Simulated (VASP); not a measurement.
**Ge: relaxation of volume and atoms at fixed shape with PBEsol**

The system is Ge.

```
CELL_PARAMETERS angstrom
0.00000 2.82891 2.82891
2.82891 0.00000 2.82891
2.82891 2.82891 0.00000
ATOMIC_POSITIONS crystal
Ge 0.00000 0.00000 0.00000
Ge 0.25000 0.25000 0.25000
```

| Quantity | Value |
| --- | --- |
| Program | VASP 6.6.1 |
| Task | relaxation of volume and atoms at fixed shape |
| Functional | PBEsol |
| Potentials or basis | VASP PAW PBE potentials, release 64 (Ge_d) |
| Cutoff | 600 eV |
| k mesh | 8 × 8 × 8 |
| Occupations | methfessel-paxton, width 0.02 eV |
| Spin | no spin polarisation |
| Dipole correction | no |
| Further INCAR settings | ALGO = Normal; EDIFF = 1e-07; IBRION = 2; EDIFFG = -0.02; NSW = 80; ISIF = 8 |

- Relaxed volume: 22.91 Å³/atom
- Relaxed cell: a = 4.017 Å, b = 4.017 Å, c = 4.017 Å, α = 60.00°, β = 60.00°, γ = 60.00°
- Space group after relaxing (to 0.1 Å): Fd-3m (No. 227)
- Energy gained by relaxing: 0.3 meV/atom
- Ionic steps: 2
- Pressure after relaxing: -0.1 GPa
- Band gap on the k mesh: zero (filled and empty bands touch)

The path:
```tsv
step	energy change (eV)	largest force (eV/Å)	pressure (GPa)	volume (Å³)
1	0.0000	0.0000	0.59	45.28
2	-0.0007	0.0000	-0.11	45.83
```

Final structure:
```xyz
2
Lattice="0.0000 2.8403 2.8403 2.8403 0.0000 2.8403 2.8403 2.8403 0.0000" Properties=species:S:1:pos:R:3 pbc="T T T"
Ge    5.6805    5.6805    5.6805
Ge    1.4201    1.4201    1.4201
```

Levels at points of the mesh, in eV from the Fermi level:
```tsv
k point	band 10	band 11	band 12	band 13	band 14	band 15	band 16	band 17	band 18
(0.00, 0.00, 0.00)	-24.50	-12.71	-0.12	0.00	0.00	0.00	2.52	2.52	2.52
(0.50, 0.00, 0.00)	-24.47	-10.64	-7.58	-1.39	-1.39	0.08	3.70	3.70	6.95
(0.50, 0.50, 0.00)	-24.46	-8.86	-8.86	-3.05	-3.05	0.68	0.68	9.39	9.39
```

Run time: 45 s on 1 thread of Intel(R) Xeon(R) Platinum 8259CL CPU @ 2.50GHz (Skylake/Cascade Lake) (shared host), peak memory 0.18 GiB.

Caveat: semilocal functionals underestimate gaps, and a narrow one can read as zero; the PAW data sets were made with another functional, which shifts forces and pressure a little. Zero-point motion and thermal expansion aren't in these numbers.
